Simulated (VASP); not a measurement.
Wanted: the native input for a VASP 6.6.1 run.

```
Task                   : electric field gradients
Functional             : PBE
Potentials or basis    : VASP PAW PBE potentials, release 64 (C)
Cutoff                 : 520 eV
k mesh                 : 15 × 15 × 15
Occupations            : fermi-dirac, width 0.03 eV
Spin                   : no spin polarisation
Dipole correction      : no
Further INCAR settings : ALGO = Normal; EDIFF = 1e-08; NBANDS = 8
```

The structure of C lies in POSCAR:

```
C
1.0
    1.8465857336      0.0000000000      0.0000000000
    0.0000000000      1.8465857336      0.0000000000
    0.0000000000      0.0000000000      1.7755632054
C
1
Direct
    0.0000000000      0.0000000000      0.0000000000
```

This cell differs from its parent crystal: x and y stretched by +4 %, z held.

These files were run (other wordings do the same):

INCAR

```
PREC     = Accurate       # precision mode
ENCUT    = 520            # plane-wave cutoff, eV
EDIFF    = 1E-8           # SCF threshold, eV
ISMEAR   = -1             # smearing method
SIGMA    = 0.03           # smearing width, eV
LREAL    = False          # projectors in reciprocal space
LASPH    = True           # aspherical terms in the spheres
NELM     = 80             # most SCF steps
ALGO     = Normal         # electronic algorithm
ISIF     = 2              # what is computed and relaxed
LWAVE    = False          # write WAVECAR
LCHARG   = False          # write CHGCAR
GGA      = PE             # functional
LEFG     = True         
NBANDS   = 8              # bands
```

KPOINTS

```
regular mesh
0
Gamma
  15 15 15
```

Potentials or basis: VASP PAW PBE potentials, release 64 (C).

Command:

```sh
$ cat potpaw_PBE.64/C/POTCAR > POTCAR
$ mpirun -np 1 vasp_std > vasp.out
```

Results of the run:

* Pressure: -22.5 GPa
* Band gap on the k mesh: zero (band 2 reaches 17.71 eV, above the bottom of band 3 at 6.28 eV)

Caveat: the cell differs from its parent crystal (x and y stretched by +4 %, z held); without QUAD_EFG the Cq values of the log hold for a quadrupole moment of 1 mb, not for the nuclei.

It took 8.3 s on 1 thread of Intel Xeon 8259CL, with other jobs on the host, peak memory 0.11 GiB.
